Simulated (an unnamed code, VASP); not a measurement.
# Hf2S in VASP and in the unnamed code

```
CELL_PARAMETERS angstrom
3.43634 -0.02955 0.00480
-1.74376 2.91111 -0.03245
0.01667 -0.12048 11.77420
ATOMIC_POSITIONS crystal
Hf 0.66804 0.36637 0.91610
Hf 0.30101 0.65835 0.39360
Hf 0.63618 0.32607 0.59518
Hf 0.37070 0.64916 0.10361
S 0.05917 0.07644 0.74786
S 0.01845 0.04454 0.24244
```

Change from the starting cell: kmesh displaced: [8, 8, 2] Gamma-centred.

Alike in both runs: task single point; functional r2SCAN; k mesh 8 × 8 × 2; occupations gaussian, width 0.1 eV; no spin polarisation.

|  | VASP | unnamed code |
| --- | --- | --- |
| version | VASP 6.6.1 | unnamed code |
| potentials or method | VASP PAW PBE potentials, release 64 (Hf_pv, S), cutoff 520 eV | scalar-relativistic, plane waves, PAW |
| valence electrons in the cell | 52 | 116 |

```csv
,VASP,unnamed code,unnamed code less VASP
gap on the k mesh at the Fermi level (eV),none,none,-
pressure (GPa),0.9,1.7,+0.82
"traceless stress, the component that is largest in VASP (GPa)",-2.87,-2.90,-0.026
rms of the force components (eV/Å),1.029,1.036,+0.0074
```

VASP's potentials were made for PBE, not for r2SCAN. Atom by atom the forces differ by 0.009 eV/Å (rms over components). A gap of «none» marks a metal or a gap that the smearing closes. VASP's potentials hold 52 valence electrons a cell and the unnamed code's 116, so a difference there can come from the potentials and not from the codes.

Spin-orbit coupling is off throughout.

How long it took:

- unnamed code: 70 s of wall time on 1 thread of an Intel Xeon 6975P-C (Granite Rapids), started by `dft run input.yaml --threads 1 --pin off --max-ram 2560MiB --backend cpu --events-out ev --progress --plain --runs-dir out`.

Each time is that of a single run on a shared host, so it is rough. A time includes anything else that the run computed. The unnamed code was a development build. These times show the scale of the cost.
